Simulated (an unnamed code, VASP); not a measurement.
I: VASP beside the unnamed code

The input INCAR:

```
ALGO     = Normal         # electronic algorithm
EDIFF    = 1E-6           # SCF threshold, eV
ENCUT    = 520            # plane-wave cutoff, eV
GGA      = CA             # functional
ISIF     = 2              # what is computed and relaxed
ISMEAR   = -1             # smearing method
LASPH    = True           # aspherical terms in the spheres
LCHARG   = False          # write CHGCAR
LREAL    = False          # projectors in reciprocal space
LWAVE    = False          # write WAVECAR
NBANDS   = 10             # bands
NELM     = 60             # most SCF steps
PREC     = Accurate       # precision mode
SIGMA    = 0.08           # smearing width, eV
```

Contents of KPOINTS:

```
k-points
0
Gamma
  18 18 18
```

File POSCAR:

```
I
1.0
   -1.6174560000      1.6174560000      4.2648080000
    1.6174560000     -1.6174560000      4.2648080000
    1.6174560000      1.6174560000     -4.2648080000
I
1
Direct
    0.0000000000      0.0000000000      0.0000000000
```

Input for the unnamed code:

```yaml
crystal:
  lattice:
    - [-1.617456, 1.617456, 4.264808]
    - [1.617456, -1.617456, 4.264808]
    - [1.617456, 1.617456, -4.264808]
  atoms:
    - { symbol: I, position: [0.0, 0.0, 0.0] }
kpoints:
  mp_grid: { grid: [18, 18, 18] }
  band_path:
    path:
      - [0.0, 0.0, 0.0]
      - [0.0, 0.0, 0.5]
      - [0.25, 0.25, 0.25]
      - [0.0, 0.5, 0.0]
      - [0.0, 0.0, 0.0]
      - [0.5, 0.5, -0.5]
      - [0.2859588663, 0.7140411337, -0.2859588663]
      - [-0.2859588663, 0.2859588663, 0.2859588663]
      - [0.0, 0.0, 0.0]
    npoints: 5
scf:
  occupations: { method: fermi_dirac, width: 0.08 }
hamiltonian:
  xc: lda
  pseudopotentials: { kind: all_electron, lapw: { basis_error: 0.001 } }
output:
  forces: true
  stress: true
  eigenvalues: true
```

Alike in both runs: task single point; functional LDA; k mesh 18 × 18 × 18; occupations fermi-dirac, width 0.08 eV; no spin polarisation.

|  | VASP | unnamed code |
| --- | --- | --- |
| version | VASP 6.6.1 | unnamed code |
| potentials or method | VASP PAW LDA potentials, release 64 (I), cutoff 520 eV | all-electron LAPW, scalar-relativistic |

|  | VASP | unnamed code | unnamed code less VASP |
| --- | --- | --- | --- |
| pressure (GPa) | -2.2 | -2.2 | +0.01 |
| traceless stress, the component that is largest in VASP (GPa) | 1.11 | 1.11 | -0.001 |

LDA's correlation is that of Perdew and Zunger in VASP and of Perdew and Wang (1992) in the unnamed code. The unnamed code ran all-electron here, and VASP with PAW potentials.

Neither program's run includes spin-orbit coupling.

Cost of the runs:

|  | VASP | unnamed code |
| --- | --- | --- |
| wall time | not given | 33 s |
| run on | 1 core | 1 thread |
| processor | AMD EPYC 9R45 (Zen 5) | Arm Neoverse V2 |
| launch command | `mpirun -np 1 vasp_std > vasp.out` | `dft run input.yaml --threads 1 --pin off --max-ram 2048MiB --backend cpu --events-out ev --progress --plain --runs-dir out` |

Each run was timed once on a shared host, so it is rough. A time includes anything else that the run computed. The unnamed code was a development build.
